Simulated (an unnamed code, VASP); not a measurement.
# One calculation of TiAl, two programs

INCAR

```
SYSTEM = TiAl
  ALGO = Fast
  EDIFF = 1E-6
  ENCUT = 520
  ISIF = 2
  ISMEAR = 0
  LASPH = .TRUE.
  LCHARG = .FALSE.
  LREAL = .FALSE.
  LWAVE = .FALSE.
  NBANDS = 14
  NELM = 60
  PREC = Accurate
  SIGMA = 0.15
```

File KPOINTS:

```
k-points
0
G
  14 14 14
  0 0 0
```

POSCAR

```
TiAl
1.0
    3.1240862282      0.0000000000      0.0000000000
    0.0000000000      3.2959109708      0.0000000000
    0.0000000000      0.0000000000      3.1240862282
Ti Al
1 1
Direct
    0.0000000000      0.0000000000      0.0000000000
    0.5000000000      0.5000000000      0.5000000000
```

Input for the unnamed code:

```yaml
crystal:
  lattice:
    - [3.1240862282, 0.0, 0.0]
    - [0.0, 3.2959109708, 0.0]
    - [0.0, 0.0, 3.1240862282]
  atoms:
    - { symbol: Ti, position: [0.0, 0.0, 0.0] }
    - { symbol: Al, position: [0.5, 0.5, 0.5] }
basis:
  ecutwfc: 520.0
kpoints:
  mp_grid: { grid: [14, 14, 14] }
hamiltonian:
  xc: lda
  pseudopotentials: { kind: paw, paw: { folder: soft_1 } }
scf:
  occupations: { method: gaussian, width: 0.15 }
output:
  forces: true
  stress: true
  eigenvalues: true
```

Change from the starting cell: normal strain along x +0.0000, normal strain along y +0.0550.

Alike in both runs: task single point; functional LDA; k mesh 14 × 14 × 14; occupations gaussian, width 0.15 eV; no spin polarisation.

```csv
,VASP,unnamed code
version,VASP 6.6.1,unnamed code
potentials or method,"VASP PAW LDA potentials, release 64 (Ti_sv, Al), cutoff 520 eV","scalar-relativistic, plane waves, PAW"
valence electrons in the cell,15,15
```

|  | VASP | unnamed code | unnamed code less VASP |
| --- | --- | --- | --- |
| gap on the k mesh at the Fermi level (eV) | none | none | - |
| pressure (GPa) | -5.8 | -6.0 | -0.16 |
| traceless stress, the component that is largest in VASP (GPa) | 2.95 | 2.94 | -0.008 |

LDA's correlation is that of Perdew and Zunger in VASP and of Perdew and Wang (1992) in the unnamed code. A gap of «none» marks a metal or a gap that the smearing closes.

Time and hardware:

- unnamed code: 3 s of wall time on 1 thread of an AMD EPYC 9R45 (Zen 5), started by `dft run input.yaml --threads 1 --pin off --max-ram 2048MiB --backend cpu --events-out ev --progress --plain --runs-dir out`.

Each time is that of a single run on a host shared with other jobs, which can slow it. A time includes anything else that the run computed. The unnamed code was a development build. These times show the scale of the cost.
